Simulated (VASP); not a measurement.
# GaCo (Pm-3m) in VASP: notebook

The runs below take GaCo through single point, with LDA.

Program: VASP 6.6.1. These are calculated values, not measurements. Logs are shortened: lines on timing, memory, paths and dates and some standing lists are left out, and cuts for length are marked.

## (1) The cell of the first run

It takes space group Pm-3m (No. 221, cubic). The conventional cell has a = 2.878 Å, b = 2.878 Å, c = 2.878 Å, α = 90.00°, β = 90.00°, γ = 90.00°. Within 3.3 Å of Ga (site symmetry m-3m) lie 8 Co at 2.49 Å and 6 Ga at 2.88 Å. Within 3.3 Å of Co (site symmetry m-3m) lie 8 Ga at 2.49 Å and 6 Co at 2.88 Å.

## (2) Single point, LDA

INCAR

```
ALGO = Normal
EDIFF = 1E-7
ENCUT = 520
ISIF = 2
ISMEAR = -1
LASPH = T
LCHARG = F
LREAL = F
LWAVE = F
NBANDS = 30
NELM = 100
PREC = Accurate
SIGMA = 0.08
```

KPOINTS

```
k-points
0
Gamma
  10 10 5
```

POSCAR

```
GaCo
1.0
    2.8780000000      0.0000000000      0.0000000000
    0.0000000000      2.8780000000      0.0000000000
    0.0000000000      0.0000000000      5.7560000000
Ga Co
2 2
Direct
    0.5000000000      0.5000000000      0.2500000000
    0.5000000000      0.5000000000      0.7500000000
    0.0000000000      0.0000000000      0.0000000000
    0.0000000000      0.0000000000      0.5000000000
```

Potentials or basis: VASP PAW LDA potentials, release 64 (Ga_d, Co).

Started as:

```bash
$ cat potpaw_LDA.64/Ga_d/POTCAR potpaw_LDA.64/Co/POTCAR > POTCAR
$ mpirun -np 1 vasp_std > vasp.out
```

OUTCAR:

```text
EDIFF = 1E-7
   ENCUT = 520
   ISIF = 2
   ISMEAR = -1
   LASPH = T
   LREAL = F
   NELM = 100
   PREC = Accurate

 ion  position               nearest neighbor table
   1  0.500  0.500  0.250-   3 2.49   4 2.49   3 2.49   4 2.49   3 2.49   4 2.49   3 2.49   4 2.49
                             2 2.88   2 2.88
   2  0.500  0.500  0.750-   3 2.49   4 2.49   3 2.49   4 2.49   3 2.49   4 2.49   3 2.49   4 2.49
                             1 2.88   1 2.88
   3  0.000  0.000  0.000-   1 2.49   2 2.49   1 2.49   2 2.49   1 2.49   2 2.49   1 2.49   2 2.49
                             4 2.88   4 2.88
   4  0.000  0.000  0.500-   1 2.49   2 2.49   1 2.49   2 2.49   1 2.49   2 2.49   1 2.49   2 2.49
                             3 2.88   3 2.88

  LATTYP: Found a simple tetragonal cell.
 ALAT       =     2.8780000000
 C/A-ratio  =     2.0000000000

  Lattice vectors:

 A1 = (   2.8780000000,   0.0000000000,   0.0000000000)
 A2 = (   0.0000000000,   2.8780000000,   0.0000000000)
 A3 = (   0.0000000000,   0.0000000000,   5.7560000000)

Analysis of symmetry for initial positions (statically):
=====================================================================
 Subroutine PRICEL returns following result:

  LATTYP: Found a simple cubic cell.
 ALAT       =     2.8780000000

  Lattice vectors:

 A1 = (   2.8780000000,   0.0000000000,   0.0000000000)
 A2 = (   0.0000000000,   2.8780000000,   0.0000000000)
 A3 = (   0.0000000000,   0.0000000000,   2.8780000000)

   2 primitive cells build up your supercell.

 Routine SETGRP: Setting up the symmetry group for a
 simple tetragonal supercell.

 Subroutine GETGRP returns: Found 16 space group operations
 (whereof 16 operations were pure point group operations)
 out of a pool of 16 trial point group operations.

The static configuration has the point symmetry D_4h.

Analysis of symmetry for dynamics (positions and initial velocities):
=====================================================================
 Subroutine PRICEL returns following result:

  LATTYP: Found a simple cubic cell.
 ALAT       =     2.8780000000

  Lattice vectors:

 A1 = (   2.8780000000,   0.0000000000,   0.0000000000)
 A2 = (   0.0000000000,   2.8780000000,   0.0000000000)
 A3 = (   0.0000000000,   0.0000000000,   2.8780000000)

   2 primitive cells build up your supercell.

 Routine SETGRP: Setting up the symmetry group for a
 simple tetragonal supercell.

 Subroutine GETGRP returns: Found 16 space group operations
 (whereof 16 operations were pure point group operations)
 out of a pool of 16 trial point group operations.

The dynamic configuration has the point symmetry D_4h.

 Subroutine INISYM returns: Found 16 space group operations
 (whereof 16 operations are pure point group operations),
 and found     2 'primitive' translations

----------------------------------------------------------------------------------------

                                     Primitive cell

  volume of cell :      23.8381

  direct lattice vectors                    reciprocal lattice vectors
     2.878000000  0.000000000  0.000000000     0.347463516  0.000000000  0.000000000
     0.000000000  2.878000000  0.000000000     0.000000000  0.347463516  0.000000000
     0.000000000  0.000000000  2.878000000     0.000000000  0.000000000  0.347463516

  length of vectors
     2.878000000  2.878000000  2.878000000     0.347463516  0.347463516  0.347463516

  position of ions in fractional coordinates (direct lattice)
     0.500000000  0.500000000  0.500000000
     0.000000000  0.000000000  0.000000000

  ion indices of the primitive-cell ions
   primitive index   ion index
                 1           1
                 2           3

----------------------------------------------------------------------------------------

 KPOINTS: k-points

Automatic generation of k-mesh.
 Grid dimensions read from file:
 generate k-points for:   10   10    5

 Generating k-lattice:

  Cartesian coordinates                     Fractional coordinates (reciprocal lattice)
     0.034746352  0.000000000  0.000000000     0.100000000  0.000000000  0.000000000
     0.000000000  0.034746352  0.000000000     0.000000000  0.100000000  0.000000000
     0.000000000  0.000000000  0.034746352     0.000000000  0.000000000  0.200000000

  Length of vectors
     0.034746352  0.034746352  0.034746352

  Shift w.r.t. Gamma in fractional coordinates (k-lattice)
     0.000000000  0.000000000  0.000000000

 Subroutine IBZKPT returns following result:
 ===========================================

 Found     63 irreducible k-points:

 Following reciprocal coordinates:
            Coordinates               Weight
  0.000000  0.000000  0.000000      1.000000
  0.100000  0.000000  0.000000      4.000000
  0.200000  0.000000  0.000000      4.000000
  0.300000  0.000000  0.000000      4.000000
  0.400000  0.000000  0.000000      4.000000
  0.500000  0.000000  0.000000      2.000000
[... 16 lines left out ...]
  0.100000  0.000000  0.200000      8.000000
  0.200000  0.000000  0.200000      8.000000
 [... further k-points ...]
   k-points           NKPTS =     63   k-points in BZ     NKDIM =     63   number of bands    NBANDS=     30
   number of dos      NEDOS =    301   number of ions     NIONS =      4
   total plane-waves  NPLWV =  27648
   dimension x,y,z NGX =    24 NGY =   24 NGZ =   48
   dimension x,y,z NGXF=    48 NGYF=   48 NGZF=   96
   ions per type =               2   2
   NGX,Y,Z   is equivalent  to a cutoff of  13.86, 13.86, 13.86 a.u.
   NGXF,Y,Z  is equivalent  to a cutoff of  27.73, 27.73, 27.73 a.u.
 SYSTEM =  unknown system
   PREC   = accura    normal or accurate (medium, high low for compatibility)
   ISTART =      0    job   : 0-new  1-cont  2-samecut
   ICHARG =      2    charge: 1-file 2-atom 10-const
   ISPIN  =      1    spin polarized calculation?
   LNONCOLLINEAR =      F non collinear calculations
   LSORBIT =      F    spin-orbit coupling
   LASPH  =      T    aspherical Exc in radial PAW
   ENCUT  =  520.0 eV  38.22 Ry    6.18 a.u.   5.35  5.35 10.70*2*pi/ulx,y,z
   NELM   =    100;   NELMIN=  2; NELMDL= -5     # of ELM steps
   EDIFF  = 0.1E-06   stopping-criterion for ELM
   LREAL  =      F    real-space projection
   EDIFFG = 0.1E-05   stopping-criterion for IOM
   NSW    =      0    number of steps for IOM
   IBRION =     -1    ionic relax: 0-MD 1-quasi-New 2-CG
   NFREE  =      0    steps in history (QN), initial steepest desc. (CG)
   ISIF   =      2    stress and relaxation
   ISYM   =      2    0-nonsym 1-usesym 2-fastsym
   POTIM  = 0.5000    time-step for ionic-motion
   TEBEG  =    0.0;   TEEND  =   0.0 temperature during run
   PSTRESS=    0.0 pullay stress
   NELECT =      44.0000    total number of electrons
   NUPDOWN=      -1.0000    fix difference up-down
   EMIN   =  10.00;   EMAX   =-10.00  energy-range for DOS
   EFERMI =   0.00;   METHOD = LEGACY
   ISMEAR =    -1;   SIGMA  =   0.08  broadening in eV -4-tet -1-fermi 0-gaus
   EFERMI_NEDOS =   21; number of points for ismear=-14 and -15
   IALGO  =     38    algorithm
   IMIX   =      4    mixing-type and parameters
     AMIX     =   0.40;   BMIX     =  1.00
     AMIX_MAG =   1.60;   BMIX_MAG =  1.00
  volume/ion in A,a.u.               =      11.92        80.43
  Fermi-wavevector in a.u.,A,eV,Ry     =   1.593890  3.012015 34.565389  2.540484
  Thomas-Fermi vector in A             =   2.692049
   LORBIT       =      0    0 simple, 1 ext, 2 COOP (PROOUT), +10 PAW based schemes
   GGA     = CA    functional components
   LHFCALC =     F    Hartree Fock is set to
   AEXX    =    0.0000 exact exchange contribution
   IVDW    =     0    specifies the selected vdW correction
   LEPSILON=     F    determine dielectric tensor
   LRPA    =     F    only Hartree local field effects (RPA)
 non-spin polarized calculation
  energy-cutoff  :      520.00
  volume of cell :       47.68
 maximum number of plane-waves:      1302
 NGX is ok and might be reduce to    24
   NGX = 11   NGY = 11   NGZ = 21

 number of electron      44.0000036 magnetization

 Free energy of the ion-electron system (eV)
  ---------------------------------------------------
  ext. energy  EPLUGINS =         0.00000000
  ---------------------------------------------------
  free energy    TOTEN  =       -24.94913426 eV

  energy without entropy =      -24.89402800  energy(sigma->0) =      -24.92158113

 E-fermi :   9.4732     XC(G=0): -13.5397

 val. band max:        9.4088655273   @ k =   0.5000   0.4000   0.2000
 cond. band min:       9.4898209313   @ k =   0.3000   0.0000   0.0000
 fundamental gap:      0.0809554040
 Fermi energy:         9.4732299568

 k-point     1 :       0.0000    0.0000    0.0000
  band No.  band energies     occupation
      1      -5.7242      2.00000
      2      -5.7242      2.00000
      3      -5.6700      2.00000
      4      -5.4793      2.00000
      5      -5.4793      2.00000
      6      -5.4700      2.00000
[... 22 lines left out ...]
     29      20.7000      0.00000
     30      20.7000      0.00000

 k-point     2 :       0.1000    0.0000    0.0000
  band No.  band energies     occupation
      1      -5.7190      2.00000
      2      -5.6981      2.00000
      3      -5.6531      2.00000
      4      -5.5032      2.00000
      5      -5.4807      2.00000
      6      -5.4533      2.00000
[... 22 lines left out ...]
     29      20.1398      0.00000
     30      20.7352      0.00000

 k-point     3 :       0.2000    0.0000    0.0000
  band No.  band energies     occupation
      1      -5.7055      2.00000
      2      -5.6318      2.00000
      3      -5.6199      2.00000
      4      -5.5639      2.00000
      5      -5.4845      2.00000
      6      -5.4154      2.00000
[... 682 lines left out ...]
     29      21.0200      0.00000
     30      21.0933      0.00000

 k-point    24 :       0.2000    0.0000    0.2000
  band No.  band energies     occupation
      1      -5.6876      2.00000
      2      -5.6249      2.00000
      3      -5.6178      2.00000
      4      -5.5504      2.00000
      5      -5.4743      2.00000
      6      -5.4306      2.00000
[... 22 lines left out ...]
     29      19.4209      0.00000
     30      21.1949      0.00000

 [... further k-points ...]

------------------------ aborting loop because EDIFF is reached ----------------------------------------

  FORCE on cell =-STRESS in cart. coord.  units (eV):
  Direction    XX          YY          ZZ          XY          YZ          ZX
  --------------------------------------------------------------------------------------
  -------------------------------------------------------------------------------------
  Total       -3.7989682     -3.7989682     -3.7990374      0.0000000     -0.0000000      0.0000000
  in kB     -127.6655959   -127.6655959   -127.6679220      0.0000000     -0.0000000      0.0000000
  external PRESSURE =    -127.6663713 kB  Pullay stress =       0.0000000 kB

 VOLUME and BASIS-vectors are now :
 -----------------------------------------------------------------------------
  energy-cutoff  :      520.00
  volume of cell :       47.68
      direct lattice vectors                 reciprocal lattice vectors
     2.878000000  0.000000000  0.000000000     0.347463516  0.000000000  0.000000000
     0.000000000  2.878000000  0.000000000     0.000000000  0.347463516  0.000000000
     0.000000000  0.000000000  5.756000000     0.000000000  0.000000000  0.173731758

 POSITION                                       TOTAL-FORCE (eV/Angst)
 -----------------------------------------------------------------------------------
      1.43900      1.43900      1.43900        -0.000000      0.000000      0.000000
      1.43900      1.43900      4.31700         0.000000      0.000000      0.000000
      0.00000      0.00000      0.00000         0.000000     -0.000000      0.000000
      0.00000      0.00000      2.87800         0.000000     -0.000000     -0.000000
 -----------------------------------------------------------------------------------
    total drift:                                0.000000     -0.000000     -0.000000

  FREE ENERGIE OF THE ION-ELECTRON SYSTEM (eV)
  ---------------------------------------------------
  free  energy   TOTEN  =       -24.9491342648 eV

  energy  without entropy=      -24.8940279979  energy(sigma->0) =      -24.92158113
```

It took 62 s on 1 thread of AMD EPYC 7R13 (Zen 3), shared host; peak memory 0.17 GiB.

What came out:

- Free energy: -24.9491 eV
- Pressure: -12.8 GPa
- Band gap on the k mesh: zero (bands 22 and 23 overlap by 0.47 eV)

Caveat: the cell stands under tension; the run has no spin polarisation. Spin polarisation is off, so any magnetic state and its effect on volume and gap are missing.

## (3) Single point, LDA

INCAR

```
SYSTEM = GaCo
ALGO = Normal ; EDIFF = 1E-6
ENCUT = 520 ; ISIF = 2
ISMEAR = -1 ; LASPH = .TRUE.
LCHARG = .FALSE. ; LREAL = .FALSE.
LWAVE = .FALSE. ; NBANDS = 30
NELM = 80 ; PREC = Accurate
SIGMA = 0.08
```

KPOINTS

```
Automatic mesh
0
Gamma
  10 10 5
  0.5 0.5 0.5
```

POSCAR is that of step 2.

Potentials or basis: VASP PAW LDA potentials, release 64 (Ga_d, Co).

Started as:

```bash
$ cat potpaw_LDA.64/Ga_d/POTCAR potpaw_LDA.64/Co/POTCAR > POTCAR
$ mpirun -np 1 vasp_std > vasp.out
```

Wall time 42 s (1 thread of AMD EPYC 7R13 (Zen 3), shared host); peak memory 0.15 GiB.

It converged, with:

```yaml
Free_energy: -24.9524 eV
Pressure: -12.8 GPa
Band_gap_on_the_k_mesh: zero (bands 22 and 23 overlap by 0.44 eV)
```

Levels at points of the mesh, in eV from the Fermi level:
| k point | band 19 | band 20 | band 21 | band 22 | band 23 | band 24 | band 25 | band 26 |
| --- | --- | --- | --- | --- | --- | --- | --- | --- |
| (0.05, 0.05, 0.10) | -0.79 | -0.73 | -0.73 | -0.71 | 0.12 | 4.94 | 4.94 | 5.01 |

Caveat: the cell stands under tension; the run has no spin polarisation.
